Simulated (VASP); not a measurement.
# HfWC2 (R-3m) in VASP: single point with LDA

Aim: the single point of HfWC2 with LDA.

Everything below comes from runs of VASP 6.6.1. Logs are shortened: lines on timing, memory, paths and dates and some standing lists are left out, and cuts for length are marked.

### 1 The cell of the first run

The structure is trigonal, space group R-3m (No. 166). The conventional cell has a = 3.176 Å, b = 3.176 Å, c = 15.639 Å, α = 90.00°, β = 90.00°, γ = 120.00°. Within 3.0 Å of Hf (site symmetry -3m) lie 6 C at 2.29 Å. Within 2.9 Å of W (site symmetry -3m) lie 6 C at 2.21 Å. Within 2.9 Å of C (site symmetry 3m) lie 3 W at 2.21 Å and 3 Hf at 2.29 Å.

### 2 Single point, LDA

File INCAR:

```
SYSTEM = HfWC2
ALGO = Normal
EDIFF = 1E-6
ENCUT = 600
GGA_COMPAT = .False.
ISIF = 2
ISMEAR = -1
LASPH = .True.
LCHARG = .False.
LREAL = .False.
LWAVE = .False.
NBANDS = 24
NELM = 120
PREC = Accurate
SIGMA = 0.15
```

File KPOINTS:

```
k-points
0
Gamma
  8 8 8
  0 0 0
```

File POSCAR:

```
HfWC2
1.0
    1.5880790000      0.9168780000      5.2130720000
   -1.5880790000      0.9168780000      5.2130720000
    0.0000000000     -1.8337560000      5.2130720000
Hf W C
1 1 2
Direct
    0.0000000000      0.0000000000      0.0000000000
    0.5000000000      0.5000000000      0.5000000000
    0.2457520000      0.2457520000      0.2457520000
    0.7542480000      0.7542480000      0.7542480000
```

Potentials or basis: VASP PAW LDA potentials, release 64 (Hf_pv, W_sv, C).

Run with:

```console
$ cat potpaw_LDA.64/Hf_pv/POTCAR potpaw_LDA.64/W_sv/POTCAR potpaw_LDA.64/C/POTCAR > POTCAR
$ mpirun -np 1 vasp_std > vasp.out
```

OUTCAR:

```text
SYSTEM = HfWC2
   EDIFF = 1E-6
   ENCUT = 600
   ISIF = 2
   ISMEAR = -1
   LASPH = .True.
   LREAL = .False.
   NELM = 120
   PREC = Accurate

 ion  position               nearest neighbor table
   1  0.000  0.000  0.000-   4 2.29   4 2.29   3 2.29   3 2.29   4 2.29   3 2.29   2 3.19   2 3.19
                             2 3.19   2 3.19   2 3.19   2 3.19
   2  0.500  0.500  0.500-   3 2.21   3 2.21   4 2.21   4 2.21   3 2.21   4 2.21   1 3.19   1 3.19
                             1 3.19   1 3.19   1 3.19   1 3.19
   3  0.246  0.246  0.246-   2 2.21   2 2.21   2 2.21   1 2.29   1 2.29   1 2.29
   4  0.754  0.754  0.754-   2 2.21   2 2.21   2 2.21   1 2.29   1 2.29   1 2.29

  LATTYP: Found a trigonal (rhomboedric) cell.
 ALAT       =     5.5261903563
 COS(alpha) =     0.8348332479

  Lattice vectors:

 A1 = (   1.5880790000,   0.9168780000,   5.2130720000)
 A2 = (  -1.5880790000,   0.9168780000,   5.2130720000)
 A3 = (   0.0000000000,  -1.8337560000,   5.2130720000)

Analysis of symmetry for initial positions (statically):
=====================================================================
 Subroutine PRICEL returns:
 Original cell was already a primitive cell.

 Routine SETGRP: Setting up the symmetry group for a
 trigonal (rhombohedral) supercell.

 Subroutine GETGRP returns: Found 12 space group operations
 (whereof 12 operations were pure point group operations)
 out of a pool of 12 trial point group operations.

The static configuration has the point symmetry D_3d.

Analysis of symmetry for dynamics (positions and initial velocities):
=====================================================================
 Subroutine PRICEL returns:
 Original cell was already a primitive cell.

 Routine SETGRP: Setting up the symmetry group for a
 trigonal (rhombohedral) supercell.

 Subroutine GETGRP returns: Found 12 space group operations
 (whereof 12 operations were pure point group operations)
 out of a pool of 12 trial point group operations.

The dynamic configuration has the point symmetry D_3d.

 Subroutine INISYM returns: Found 12 space group operations
 (whereof 12 operations are pure point group operations),
 and found     1 'primitive' translations

----------------------------------------------------------------------------------------

                                     Primitive cell

  volume of cell :      45.5437

  direct lattice vectors                    reciprocal lattice vectors
     1.588079000  0.916878000  5.213072000     0.314845798  0.181776274  0.063941824
[... 90 lines left out ...]
   EDIFF  = 0.1E-05   stopping-criterion for ELM
   LREAL  =      F    real-space projection
   EDIFFG = 0.1E-04   stopping-criterion for IOM
   NSW    =      0    number of steps for IOM
   IBRION =     -1    ionic relax: 0-MD 1-quasi-New 2-CG
   NFREE  =      0    steps in history (QN), initial steepest desc. (CG)
   ISIF   =      2    stress and relaxation
   ISYM   =      2    0-nonsym 1-usesym 2-fastsym
   POTIM  = 0.5000    time-step for ionic-motion
   TEBEG  =    0.0;   TEEND  =   0.0 temperature during run
   PSTRESS=    0.0 pullay stress
   NELECT =      32.0000    total number of electrons
   NUPDOWN=      -1.0000    fix difference up-down
   EMIN   =  10.00;   EMAX   =-10.00  energy-range for DOS
   EFERMI =   0.00;   METHOD = LEGACY
   ISMEAR =    -1;   SIGMA  =   0.15  broadening in eV -4-tet -1-fermi 0-gaus
   EFERMI_NEDOS =   21; number of points for ismear=-14 and -15
   IALGO  =     38    algorithm
   IMIX   =      4    mixing-type and parameters
     AMIX     =   0.40;   BMIX     =  1.00
     AMIX_MAG =   1.60;   BMIX_MAG =  1.00
  volume/ion in A,a.u.               =      11.39        76.84
  Fermi-wavevector in a.u.,A,eV,Ry     =   1.455399  2.750305 28.819657  2.118185
  Thomas-Fermi vector in A             =   2.572438
   LORBIT       =      0    0 simple, 1 ext, 2 COOP (PROOUT), +10 PAW based schemes
   GGA     = CA    functional components
   LHFCALC =     F    Hartree Fock is set to
   AEXX    =    0.0000 exact exchange contribution
   IVDW    =     0    specifies the selected vdW correction
   LEPSILON=     F    determine dielectric tensor
   LRPA    =     F    only Hartree local field effects (RPA)
 non-spin polarized calculation
  energy-cutoff  :      600.00
  volume of cell :       45.54
 maximum number of plane-waves:      1539
 NGX is ok and might be reduce to    48

 number of electron      32.0000000 magnetization

 Free energy of the ion-electron system (eV)
  ---------------------------------------------------
  ext. energy  EPLUGINS =         0.00000000
  ---------------------------------------------------
  free energy    TOTEN  =       -47.18126310 eV

  energy without entropy =      -47.09202742  energy(sigma->0) =      -47.13664526

 E-fermi :   9.2592     XC(G=0): -13.2270

 val. band max:        9.2327367635   @ k =   0.5000   0.2500   0.0000
 cond. band min:       9.2874586772   @ k =  -0.3750   0.1250   0.0000
 fundamental gap:      0.0547219138
 Fermi energy:         9.2591772256

 k-point     1 :       0.0000    0.0000    0.0000
  band No.  band energies     occupation
      1     -65.3702      2.00000
      2     -29.7846      2.00000
      3     -29.7330      2.00000
      4     -29.7330      2.00000
      5     -21.4812      2.00000
      6     -20.9779      2.00000
[... 637 lines left out ...]
     23      14.0634      0.00000
     24      15.5375      0.00000

 [... further k-points ...]

------------------------ aborting loop because EDIFF is reached ----------------------------------------

  FORCE on cell =-STRESS in cart. coord.  units (eV):
  Direction    XX          YY          ZZ          XY          YZ          ZX
  --------------------------------------------------------------------------------------
  -------------------------------------------------------------------------------------
  Total       -3.7480959     -3.7480972     -3.9152657      0.0000000     -0.0000000     -0.0000000
  in kB     -131.8537978   -131.8538443   -137.7346457      0.0000000     -0.0000000     -0.0000000
  external PRESSURE =    -133.8140959 kB  Pullay stress =       0.0000000 kB

 VOLUME and BASIS-vectors are now :
 -----------------------------------------------------------------------------
  energy-cutoff  :      600.00
  volume of cell :       45.54
      direct lattice vectors                 reciprocal lattice vectors
     1.588079000  0.916878000  5.213072000     0.314845798  0.181776274  0.063941824
    -1.588079000  0.916878000  5.213072000    -0.314845798  0.181776274  0.063941824
     0.000000000 -1.833756000  5.213072000     0.000000000 -0.363552548  0.063941824

 POSITION                                       TOTAL-FORCE (eV/Angst)
 -----------------------------------------------------------------------------------
      0.00000      0.00000      0.00000         0.000000      0.000000      0.000000
      0.00000      0.00000      7.81961        -0.000000      0.000000      0.000000
      0.00000      0.00000      3.84337         0.000000      0.000000     -0.019771
      0.00000      0.00000     11.79585         0.000000     -0.000000      0.019771
 -----------------------------------------------------------------------------------
    total drift:                                0.000000      0.000000     -0.000000

  FREE ENERGIE OF THE ION-ELECTRON SYSTEM (eV)
  ---------------------------------------------------
  free  energy   TOTEN  =       -47.1812630954 eV

  energy  without entropy=      -47.0920274211  energy(sigma->0) =      -47.13664526
```

stdout:

```text
POSCAR found type information on POSCAR HfW C
 POSCAR found :  3 types and       4 ions
 scaLAPACK will be used
 LDA part: xc-table for (Slater(with rela. corr.)+CA(PZ))
 , standard interpolation
 POSCAR, INCAR and KPOINTS ok, starting setup
 FFT: planning ... GRIDC
 FFT: planning ... GRID_SOFT
 FFT: planning ... GRID
 WAVECAR not read
 entering main loop
```

It took 6.4 min on 1 thread of Intel Xeon 8481C, shared host; peak memory 0.33 GiB.

What came out:

```yaml
Free_energy: -47.1813 eV
Pressure: -13.4 GPa
Largest_force: 0.020 eV/Å
Band_gap_on_the_k_mesh: zero (bands 16 and 17 overlap by 1.46 eV)
```

Forces in eV/Å, atoms in the order of the input:
```
Hf   0.000  0.000  0.000
W    0.000  0.000  0.000
C    0.000  0.000 -0.020
C    0.000  0.000  0.020
```

Stress tensor (GPa, compression positive):
```
-13.19   0.00   0.00
  0.00 -13.19   0.00
  0.00   0.00 -13.77
```

Caveat: the cell stands under tension; spin-orbit coupling is left out, which moves the levels of the heavy elements.

The gap in the log of VASP goes by the Fermi energy; the results here count the filled bands.